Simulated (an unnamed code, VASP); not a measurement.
Two plane-wave programs on KAlPb3

Contents of INCAR:

```
ALGO = Normal
EDIFF = 1E-7
EDIFFG = -0.04
ENCUT = 500
GGA = PE
GGA_COMPAT = F
IBRION = 2
ISIF = 3
ISMEAR = 0
LASPH = T
LCHARG = F
LREAL = F
LWAVE = F
NELM = 120
NELMIN = 4
NSW = 90
PREC = Accurate
SIGMA = 0.1
```

File KPOINTS:

```
k-points
0
Gamma
  3 3 4
```

POSCAR

```
KAlPb3
1.0
    7.3446343079      0.0000000000      0.0000000000
   -3.6723171539      6.3606398921      0.0000000000
    0.0000000000      0.0000000000      6.2749007142
K Al Pb
2 2 6
Direct
    0.3333333333      0.6666666667      0.7500000000
    0.6666666667      0.3333333333      0.2500000000
    0.0000000000      0.0000000000      0.5000000000
    0.0000000000      0.0000000000      0.0000000000
    0.1460000000      0.2919999999      0.2500000000
    0.8540000000      0.1460000000      0.7500000000
    0.8540000000      0.7080000001      0.7500000000
    0.1460000000      0.8540000000      0.2500000000
    0.7080000001      0.8540000000      0.2500000000
    0.2919999999      0.1460000000      0.7500000000
```

Input for the unnamed code:

```yaml
crystal:
  lattice:
    - [7.3446343079, 0.0, 0.0]
    - [-3.6723171539, 6.3606398921, 0.0]
    - [0.0, 0.0, 6.2749007142]
  atoms:
    - { symbol: K, position: [0.3333333333, 0.6666666667, 0.75] }
    - { symbol: K, position: [0.6666666667, 0.3333333333, 0.25] }
    - { symbol: Al, position: [0.0, 0.0, 0.5] }
    - { symbol: Al, position: [0.0, 0.0, 0.0] }
    - { symbol: Pb, position: [0.146, 0.2919999999, 0.25] }
    - { symbol: Pb, position: [0.854, 0.146, 0.75] }
    - { symbol: Pb, position: [0.854, 0.7080000001, 0.75] }
    - { symbol: Pb, position: [0.146, 0.854, 0.25] }
    - { symbol: Pb, position: [0.7080000001, 0.854, 0.25] }
    - { symbol: Pb, position: [0.2919999999, 0.146, 0.75] }
basis:
  ecutwfc: 420
kpoints:
  mp_grid: { grid: [3, 3, 4] }
hamiltonian:
  xc: pbe
scf:
  occupations: { method: gaussian, width: 0.1 }
  lower_state_search: "off"
output:
  forces: true
  stress: true
  eigenvalues: true
relax:
  adjacent_minimum: "off"
  f_tol: 0.04
  max_steps: 70
  cell: { stress_tol: 0.4 }
```

Alike in both runs: task relaxation of cell and atoms; functional PBE; k mesh 3 × 3 × 4; occupations gaussian, width 0.1 eV; no spin polarisation.

|  | VASP | unnamed code |
| --- | --- | --- |
| version | VASP 6.6.1 | unnamed code |
| potentials or method | VASP PAW PBE potentials, release 64 (K_sv, Al, Pb_d), cutoff 500 eV | scalar-relativistic, plane waves, PAW |
| valence electrons in the cell | 108 | 108 |

```csv
,VASP,unnamed code,unnamed code less VASP
"gap on the k mesh at the Fermi level, each at its own relaxed structure (eV)",none,none,-
relaxed volume (Å³/atom),34.43,32.46,-1.971
relaxed length of the cell vector where the two differ most in proportion (Å),7.959,5.576,-2.3832
```

A gap of «none» marks a metal or a gap that the smearing closes. One of these differences is far larger than is usual between the two programs; its cause wasn't traced.

Spin-orbit coupling is off throughout. Noted on VASP's run: the volume moved by over 15 %.

Cost of the runs:

- unnamed code: 142 s of wall time on 1 thread of an Arm Neoverse V2, started by `dft run input.yaml --threads 1 --pin off --max-ram 2560MiB --backend cpu --events-out ev --progress --plain --runs-dir out`.

Each time is that of a single run on a shared host, so it is rough. The unnamed code's time covers its whole relaxation, of 11 steps. The unnamed code was a development build. These times show the scale of the cost.
